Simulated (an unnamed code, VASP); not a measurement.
**One calculation of GaN, two programs**

```
Ga N
1.0
     2.13413   -2.13413    0.00000
     2.13413    0.00000   -2.13413
     8.68086    8.68086    8.68086
Ga N
6 6
Cartesian
  5.3353 1.0671 3.2012
  3.2012 1.0671 1.0671
  7.4695 3.2012 3.2012
  11.7377 5.3353 5.3353
  7.4695 5.3353 5.3353
  3.2012 -1.0671 -1.0671
  5.3353 1.0671 1.0671
  1.0671 1.0671 1.0671
  5.3353 3.2012 3.2012
  9.6036 5.3353 5.3353
  9.6036 3.2012 3.2012
  9.6036 7.4695 7.4695
```

Alike in both runs: task single point; functional PBE; k mesh 13 × 13 × 3; occupations gaussian, width 0.05 eV; no spin polarisation.

|  | VASP | unnamed code |
| --- | --- | --- |
| version | VASP 6.6.1 | unnamed code |
| potentials or method | VASP PAW PBE potentials, release 64 (Ga_d, N), cutoff 520 eV | scalar-relativistic, plane waves, PAW |
| valence electrons in the cell | 108 | 108 |

|  | VASP | unnamed code | unnamed code less VASP |
| --- | --- | --- | --- |
| gap on the k mesh at the Fermi level (eV) | none | none | - |
| pressure (GPa) | -1.5 | -2.2 | -0.76 |
| traceless stress, the component that is largest in VASP (GPa) | -2.17 | -2.18 | -0.011 |
| rms of the force components (eV/Å) | 0.473 | 0.470 | -0.0027 |

Atom by atom the forces differ by 0.004 eV/Å (rms over components). A gap of «none» marks a metal or a gap that the smearing closes.

How long it took:

- unnamed code: 45 s of wall time on 2 threads of an Arm Neoverse V1, started by `dft run input.yaml --threads 2 --pin off --max-ram 5120MiB --backend cpu --events-out ev --progress --plain --runs-dir out`.

Each run was timed once on a shared host, so it is rough. A run may also have computed things that aren't shown. The unnamed code was a development build.
